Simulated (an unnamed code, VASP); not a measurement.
One calculation of BaO, two programs

Contents of POSCAR:

```
BaO
1.0
    0.0000000000      2.7719428467      2.7719428467
    2.7719428467      0.0000000000      2.7719428467
    2.7719428467      2.7719428467      0.0000000000
Ba O
1 1
Direct
    0.0000000000      0.0000000000      0.0000000000
    0.5000000000      0.5000000000      0.5000000000
```

The input INCAR.step1:

```
ALGO = Normal ; EDIFF = 1E-5
ENCUT = 520 ; GGA = PE
GGA_COMPAT = False ; ISIF = 2
ISMEAR = 0 ; LASPH = True
LCHARG = False ; LREAL = False
LWAVE = True ; NBANDS = 15
NELM = 120 ; PREC = Accurate
SIGMA = 0.01
```

Contents of INCAR.step2:

```
ALGO = Normal ; EDIFF = 1E-6
ENCUT = 520 ; GGA = PE
GGA_COMPAT = False ; HFSCREEN = 0.2079
ISIF = 2 ; ISMEAR = 0
ISTART = 1 ; LASPH = True
LCHARG = False ; LHFCALC = True
LREAL = False ; LWAVE = False
NBANDS = 15 ; NELM = 120
PREC = Accurate ; PRECFOCK = Normal
SIGMA = 0.01
```

Contents of KPOINTS:

```
k-points
0
Gamma
  6 6 6
```

Input for the unnamed code:

```yaml
crystal:
  lattice:
    - [0.0, 2.7719428467, 2.7719428467]
    - [2.7719428467, 0.0, 2.7719428467]
    - [2.7719428467, 2.7719428467, 0.0]
  atoms:
    - { symbol: Ba, position: [0.0, 0.0, 0.0] }
    - { symbol: O, position: [0.5, 0.5, 0.5] }
kpoints:
  mp_grid: { grid: [6, 6, 6] }
  band_path:
    path:
      - [0.0, 0.0, 0.0]
      - [0.5, 0.0, 0.5]
      - [0.625, 0.25, 0.625]
      - [0.375, 0.375, 0.75]
      - [0.5, 0.5, 0.5]
      - [0.5, 0.25, 0.75]
      - [0.0, 0.5, 0.5]
    npoints: 1
hamiltonian:
  xc: hse06
scf:
  occupations: { method: fixed }
  n_extra_bands: 4
output:
  forces: true
  stress: true
  eigenvalues: true
```

Alike in both runs: task single point; functional HSE06; k mesh 6 × 6 × 6; no spin polarisation.

```csv
,VASP,unnamed code
version,VASP 6.6.1,unnamed code
potentials or method,"VASP PAW PBE potentials, release 64 (Ba_sv, O)","plane waves, PAW"
plane-wave cutoff (eV),520,420
occupations,"gaussian, width 0.01 eV",fixed
valence electrons in the cell,16,16
```

The unnamed code gave:

```
gap on the k mesh at the Fermi level (eV) : 3.32
pressure (GPa)                            : -0.5
```

Task: Estimate VASP's values.

Result: gap on the k mesh at the Fermi level (eV): 3.26; pressure (GPa): 1.1.

The unnamed code's warnings: stress exchange threshold loose, stress scf threshold loose.

Spin-orbit coupling is off throughout.

How long it took:

- unnamed code: 49 s of wall time on 2 threads of an Arm Neoverse V2, started by `dft run input.yaml --threads 2 --pin off --max-ram 2211MiB --backend cpu --events-out ev --progress --plain --runs-dir out`.

Each run was timed once on a host shared with other jobs, which can slow it. A time includes anything else that the run computed. The unnamed code was a development build. These times show the scale of the cost.
